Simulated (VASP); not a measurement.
The system is Li.

```
Li
1.0
     3.51000    0.00000    0.00000
     0.00000    3.51000    0.00000
     0.00000    0.00000    3.51000
Li
2
Cartesian
  0.0000 0.0000 0.0000
  1.7550 1.7550 1.7550
```

| Quantity | Value |
| --- | --- |
| Program | VASP 6.6.1 |
| Task | relaxation of cell and atoms |
| Functional | PBEsol |
| Potentials or basis | VASP PAW PBE potentials, release 64 (Li_sv) |
| Cutoff | 750 eV |
| k mesh | 6 × 6 × 6 |
| Occupations | fermi-dirac, width 0.05 eV |
| Spin | no spin polarisation |

At the start: pressure -0.9 GPa; volume 21.62 Å³/atom.

Task: Where does the relaxation end?

Result: Over 3 steps the energy falls by 4.7 meV/atom and the volume is 20.25 Å³/atom (-6.4 %); space group Im-3m (No. 229, to 0.1 Å) before and after.

Step by step:
| step | energy change (eV) | largest force (eV/Å) | pressure (GPa) | volume (Å³) |
| --- | --- | --- | --- | --- |
| 1 | 0.0000 | 0.0000 | -0.94 | 43.24 |
| 2 | -0.0041 | 0.0000 | -0.73 | 42.45 |
| 3 | -0.0094 | 0.0000 | -0.11 | 40.49 |

Final structure:
```
Li
1.0
     3.43399    0.00000    0.00000
     0.00000    3.43399    0.00000
     0.00000    0.00000    3.43399
Li
2
Direct
  0.00000 0.00000 0.00000
  0.50000 0.50000 0.50000
```

Caveat: the PAW data sets were made with another functional, which shifts forces and pressure a little.

The PBEsol cell relaxation behind this (2 atoms in its input) took 8.8 s of wall time on one MPI rank of Intel Xeon 8481C. The command was `mpirun -np 1 vasp_std > vasp.out`. The host was shared, so the time is rough.
